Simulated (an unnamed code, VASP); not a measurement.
**Ca in VASP and in the unnamed code**

File POSCAR:

```
Ca
1.0
    0.0000000000      2.7835023068      2.7835023068
    2.7835023068      0.0000000000      2.7835023068
    2.7835023068      2.7835023068      0.0000000000
Ca
1
Direct
    0.0000000000      0.0000000000      0.0000000000
```

Contents of INCAR.step1:

```
SYSTEM = Ca
  PREC = Accurate
  ENCUT = 520
  ISMEAR = 1
  SIGMA = 0.6
  LREAL = .FALSE.
  LASPH = .TRUE.
  NELM = 80
  NBANDS = 11
  GGA = PE
  ALGO = Normal
  EDIFF = 1E-4
  LWAVE = .TRUE.
  LCHARG = .FALSE.
```

INCAR.step2

```
SYSTEM = Ca
  PREC = Accurate
  ENCUT = 520
  EDIFF = 1E-6
  ISMEAR = 1
  SIGMA = 0.6
  LREAL = .FALSE.
  LASPH = .TRUE.
  NELM = 80
  ALGO = Normal
  ISIF = 2
  LWAVE = .FALSE.
  LCHARG = .FALSE.
  METAGGA = R2SCAN
  LMIXTAU = .TRUE.
  NBANDS = 11
  ISTART = 1
```

The input KPOINTS:

```
regular mesh
0
G
  10 10 10
  0 0 0
```

Input for the unnamed code:

```yaml
crystal:
  lattice:
    - [0.0, 2.7835023068, 2.7835023068]
    - [2.7835023068, 0.0, 2.7835023068]
    - [2.7835023068, 2.7835023068, 0.0]
  atoms:
    - { symbol: Ca, position: [0.0, 0.0, 0.0] }
hamiltonian:
  xc: r2scan
  pseudopotentials:
    kind: paw
    paw:
      Ca: "pseudopotentials/Ca.paw"
basis:
  ecutwfc: 500
  fft_grid_basis: typed
kpoints:
  mp_grid: { grid: [10, 10, 10], shift: [0, 0, 0] }
magnetization:
  spin_polarized: false
scf:
  occupations: { method: methfessel_paxton, width: 0.6 }
  lower_state_search: "off"
output:
  stress: true
  write_density: true
  write_potential: true
  elf: true
  volumetric_format: npy
```

Alike in both runs: task single point; functional r2SCAN; k mesh 10 × 10 × 10; occupations methfessel-paxton of order 1, width 0.6 eV; no spin polarisation.

|  | VASP | unnamed code |
| --- | --- | --- |
| version | VASP 6.6.1 | unnamed code |
| potentials or method | VASP PAW PBE potentials, release 64 (Ca_sv) | plane waves (500 eV) with PAW, scalar-relativistic |
| plane-wave cutoff (eV) | 520 | 500 |
| valence electrons in the cell | 10 | 10 |

|  | VASP | unnamed code | unnamed code less VASP |
| --- | --- | --- | --- |
| pressure (GPa) | 0.0 | 0.0 | -0.05 |

VASP's potentials were made for PBE, not for r2SCAN. The functional is the same, so the differences come from potentials, cutoffs and numerics.

Run times:

|  | VASP | unnamed code |
| --- | --- | --- |
| wall time | not given | 2 s |
| run on | 1 core | 2 threads |
| processor | Intel Xeon 8259CL | Arm Neoverse V1 |
| launch command | `mpirun -np 1 vasp_std > vasp.out` | `dft run input.yaml --threads 2 --pin off --max-ram 5120MiB --backend cpu --events-out ev --progress --plain --runs-dir out` |

Each run was timed once on a shared host, so it is rough. A run may also have computed things that aren't shown. The unnamed code was a development build. These times show the scale of the cost.
